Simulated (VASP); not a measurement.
A run of VASP 6.6.1:

The input INCAR:

```
SYSTEM = EuO
  ALGO = Normal
  EDIFF = 1E-6
  ENCUT = 600
  GGA = PE
  GGA_COMPAT = .False.
  ISIF = 2
  ISMEAR = 0
  ISPIN = 2
  ISYM = 0
  LASPH = .True.
  LCHARG = .False.
  LDAU = .True.
  LDAUJ = 0 0
  LDAUL = 3 -1
  LDAUPRINT = 1
  LDAUTYPE = 2
  LDAUU = 6 0
  LMAXMIX = 6
  LORBIT = 11
  LREAL = .False.
  LWAVE = .False.
  MAGMOM = 7.44 0
  NBANDS = 22
  NELM = 200
  PREC = Accurate
  SIGMA = 0.05
```

KPOINTS

```
k-points
0
Gamma
  7 7 10
  0 0 0
```

File POSCAR:

```
EuO
1.0
    3.6598011195      0.0000000000      0.0000000000
    0.0000000000      3.6598011195      0.0000000000
    1.8299005597      1.8299005597      2.5878701894
Eu O
1 1
Direct
    0.5000000000      0.5000000000      0.0000000000
    0.0000000000      0.0000000000      0.0000000000
```

Potentials or basis: VASP PAW PBE potentials, release 64 (Eu, O).

Command:

```console
$ cat potpaw_PBE.64/Eu/POTCAR potpaw_PBE.64/O/POTCAR > POTCAR
$ mpirun -np 1 vasp_std > vasp.out
```

Hardware: 1 thread of Oxide Virtual Turin-like Processor, on a shared host.

Q: How long does it take, and how much memory?

A: Wall time 9.8 min on 1 thread of Oxide Virtual Turin-like Processor, with other jobs on the host, peak memory 0.47 GiB. Counts: scf iterations 16, k points 246.
